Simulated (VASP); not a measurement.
Crystal: H.

```
CELL_PARAMETERS angstrom
1.89864 -3.39047 0.00000
1.89864 3.39047 0.00000
0.00000 0.00000 5.00461
ATOMIC_POSITIONS crystal
H 0.67923 0.32077 0.14946
H 0.32077 0.67923 0.64946
H 0.32077 0.67923 0.85054
H 0.67923 0.32077 0.35054
```

| Item | Value |
| --- | --- |
| Program | VASP 6.6.1 |
| Task | relaxation of cell and atoms |
| Functional | PBE |
| Potentials or basis | VASP PAW PBE potentials, release 64 (H) |
| Cutoff | 600 eV |
| k mesh | 6 × 6 × 4 |
| Occupations | gaussian, width 0.1 eV |
| Spin | no spin polarisation |

At the start: pressure -7.0 GPa; volume 16.11 Å³/atom.

**Question.** How do energy, volume and symmetry change on relaxing?

**Answer.** Over 10 steps the energy falls by 345.3 meV/atom and the volume is 15.14 Å³/atom (-6.0 %); space group Cmcm (No. 63, to 0.1 Å) before and after.

The path:
| step | energy change (eV) | largest force (eV/Å) | pressure (GPa) | volume (Å³) |
| --- | --- | --- | --- | --- |
| 1 | 0.0000 | 4.2110 | -6.99 | 64.43 |
| 2 | 1.2390 | 16.2648 | 16.20 | 57.87 |
| 3 | -0.5990 | 3.6314 | -5.66 | 62.98 |
| 4 | -1.0760 | 2.6171 | -3.76 | 61.98 |
| 5 | -1.2947 | 1.9110 | 2.48 | 59.91 |
| 6 | -1.3719 | 0.5475 | -0.65 | 60.77 |
| 7 | -1.3809 | 0.0876 | -0.02 | 60.58 |
| 8 | -1.3807 | 0.1103 | 0.24 | 60.50 |
| 9 | -1.3787 | 0.2844 | -0.29 | 60.68 |
| 10 | -1.3811 | 0.0090 | 0.08 | 60.56 |

Final structure:
```xyz
4
Lattice="1.8992 -3.3906 0.0000 1.8992 3.3906 0.0000 0.0000 0.0000 4.7021" Properties=species:S:1:pos:R:3 pbc="T T T"
H     1.8992   -1.2152    0.8004
H     1.8992    1.2152    3.1515
H     1.8992    1.2152    3.9017
H     1.8992   -1.2152    1.5506
```

The PBE cell relaxation behind this (4 atoms in its input) took 34 s of wall time on one MPI rank of Intel Xeon 6975P-C (Granite Rapids). Command: `mpirun -np 1 vasp_std > vasp.out`. The host was shared with other jobs.
